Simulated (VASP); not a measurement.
Ta2Sn3:

```
CELL_PARAMETERS angstrom
4.42000 0.00000 0.00000
-2.21000 3.82783 0.00000
0.00000 0.00000 13.22000
ATOMIC_POSITIONS crystal
Ta 0.33333 0.66667 0.35700
Ta 0.66667 0.33333 0.64300
Ta 0.33333 0.66667 0.14300
Ta 0.66667 0.33333 0.85700
Sn 0.66667 0.33333 0.43000
Sn 0.33333 0.66667 0.57000
Sn 0.66667 0.33333 0.07000
Sn 0.33333 0.66667 0.93000
Sn 0.00000 0.00000 0.75000
Sn 0.00000 0.00000 0.25000
```

* Program: VASP 6.6.1
* Task: relaxation of cell and atoms
* Functional: PBE
* Potentials or basis: VASP PAW PBE potentials, release 64 (Ta_pv, Sn_d)
* Cutoff: 500 eV
* k mesh: 4 × 4 × 2
* Occupations: gaussian, width 0.2 eV
* Spin: no spin polarisation

At the start: pressure 12.1 GPa; volume 22.37 Å³/atom.

Task: Where does the relaxation end?

Result: Over 14 steps the energy falls by 175.9 meV/atom and the volume is 24.29 Å³/atom (+8.6 %); space group P6_3/mmc (No. 194, to 0.1 Å) before and after.

The path:
| step | energy change (eV) | largest force (eV/Å) | pressure (GPa) | volume (Å³) |
| --- | --- | --- | --- | --- |
| 1 | 0.0000 | 2.0488 | 12.14 | 223.67 |
| 2 | -0.2112 | 0.7128 | -9.06 | 283.13 |
| 3 | -1.1490 | 1.1130 | -1.50 | 252.14 |
| 4 | -1.1498 | 1.1300 | -1.23 | 251.33 |
| 5 | -1.3448 | 0.4064 | -0.17 | 248.75 |
| 6 | -1.3693 | 0.4848 | 0.48 | 247.55 |
| 7 | -1.4570 | 0.4932 | -0.25 | 249.16 |
| 8 | -1.5664 | 0.6685 | -2.18 | 253.71 |
| 9 | -1.6048 | 0.6780 | -1.90 | 252.37 |
| 10 | -1.6660 | 0.7179 | -1.02 | 248.53 |
| 11 | -1.6693 | 0.7326 | -0.71 | 247.33 |
| 12 | -1.7026 | 0.5919 | -0.54 | 246.40 |
| 13 | -1.7564 | 0.1614 | 0.12 | 243.61 |
| 14 | -1.7587 | 0.0462 | 0.33 | 242.89 |

Final structure:
```
Ta Sn
1.0
     4.36186    0.00000    0.00000
    -2.18093    3.77748    0.00000
     0.00000    0.00000   14.74123
Ta Sn
4 6
Direct
  0.33333 0.66667 0.34462
  0.66667 0.33333 0.65538
  0.33333 0.66667 0.15538
  0.66667 0.33333 0.84462
  0.66667 0.33333 0.44188
  0.33333 0.66667 0.55812
  0.66667 0.33333 0.05812
  0.33333 0.66667 0.94188
  0.00000 0.00000 0.75000
  0.00000 0.00000 0.25000
```

Caveat: the k points lie up to 0.42 Å⁻¹ apart in the final cell; the relaxation stopped at a loose force limit of 0.08 eV/Å, so its end isn't a converged minimum.

Timing: the PBE cell relaxation behind this (10 atoms in its input) needed 45 min of wall time on one MPI rank of virtual AMD Turin. Launch command: `mpirun -np 1 vasp_std > vasp.out`. The host was shared with other jobs.
